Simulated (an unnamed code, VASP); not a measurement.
# BeTe in VASP and in the unnamed code

```
CELL_PARAMETERS angstrom
0.02829 2.82862 2.82862
2.82862 0.02829 2.82862
2.85691 2.85691 0.00000
ATOMIC_POSITIONS crystal
Be 0.00110 0.00110 0.99890
Te 0.24890 0.24890 0.25110
```

Change from the starting cell: shear_xy strain +2.0%.

Alike in both runs: task single point; functional r2SCAN; k mesh 8 × 8 × 8; no spin polarisation.

|  | VASP | unnamed code |
| --- | --- | --- |
| version | VASP 6.6.1 | unnamed code |
| potentials or method | VASP PAW PBE potentials, release 64 (Be, Te) | plane waves, PAW |
| plane-wave cutoff (eV) | 520 | 500 |
| occupations | gaussian, width 0.01 eV | fixed |
| valence electrons in the cell | 8 | 18 |

The unnamed code gave:

* gap on the k mesh at the Fermi level (eV): 2.27
* pressure (GPa): 0.0
* traceless stress, the component that is largest in VASP (GPa): -1.05

**Question.** What did VASP give for the same quantities?

**Answer.** gap on the k mesh at the Fermi level (eV): 2.26; pressure (GPa): 0.2; traceless stress, the component that is largest in VASP (GPa): -1.05.

VASP's potentials were made for PBE, not for r2SCAN. VASP's potentials hold 8 valence electrons a cell and the unnamed code's 18, so a difference there can come from the potentials and not from the codes.

Neither program's run includes spin-orbit coupling.
